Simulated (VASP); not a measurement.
Runs of VASP 6.6.1 on NbH. The structure is that of space group I4/mmm (No. 139), or close to it. The cells are those of the table. 

```tsv
task	level	potentials or basis	cell	cutoff (eV)	gap on the mesh (eV)	pressure (GPa)	relaxed volume (Å³/atom)
relaxation of cell and atoms	r2SCAN	VASP PAW PBE potentials, release 64 (Nb_sv, H)	relaxed from a = 3.017 Å, angles 115.6, 115.6, 97.7°, 2 atoms	550	none	0.0	10.06
single point	r2SCAN+D4	VASP PAW PBE potentials, release 64 (Nb_sv, H)	a = 2.992 Å, angles 115.4, 115.4, 98.1°, 2 atoms	550	none	-0.2	-
relaxation of cell and atoms	LDA	VASP PAW LDA potentials, release 64 (Nb_sv, H)	relaxed from a = 3.017 Å, angles 115.6, 115.6, 97.7°, 2 atoms	500	none	0.2	9.66
single point	r2SCAN	VASP PAW PBE potentials, release 64 (Nb_sv, H)	a = 2.999 Å, angles 115.5, 115.5, 98.0°, 2 atoms	550	none	-0.2	-
relaxation of cell and atoms	r2SCAN+D4	VASP PAW PBE potentials, release 64 (Nb_sv, H)	relaxed from a = 3.017 Å, angles 115.6, 115.6, 97.7°, 2 atoms	550	none	0.0	(a)
single point	LDA	VASP PAW LDA potentials, release 64 (Nb_sv, H)	a = 2.964 Å, angles 116.0, 116.0, 97.0°, 2 atoms	500	none	-0.2	-
```

Alike in all rows: no spin polarisation; k mesh 12 × 12 × 12; smearing fermi-dirac 0.15 eV.

Task: Fill in the values left out.

Result: (a) 10.00.

Caveats: the PAW data sets were made with another functional, which shifts forces and pressure a little (at least some runs).

A k mesh can miss the band edges, and the runs leave out spin-orbit coupling on Nb.

A gap of «none» marks levels without a gap at the run's occupations.

Wall-clock times with 2 atoms in the input: LDA single point, 25 s; LDA cell relaxation, 90 s; r2SCAN+D4 single point, 1.9 min; r2SCAN single point, 2.2 min; r2SCAN+D4 cell relaxation, 7.1 min; r2SCAN cell relaxation, 7.1 min. They ran on one MPI rank of AMD EPYC 9R45 (Zen 5). Launch command: `mpirun -np 1 vasp_std > vasp.out`. This isn't a like-for-like benchmark. The hosts were shared, so the times are rough.
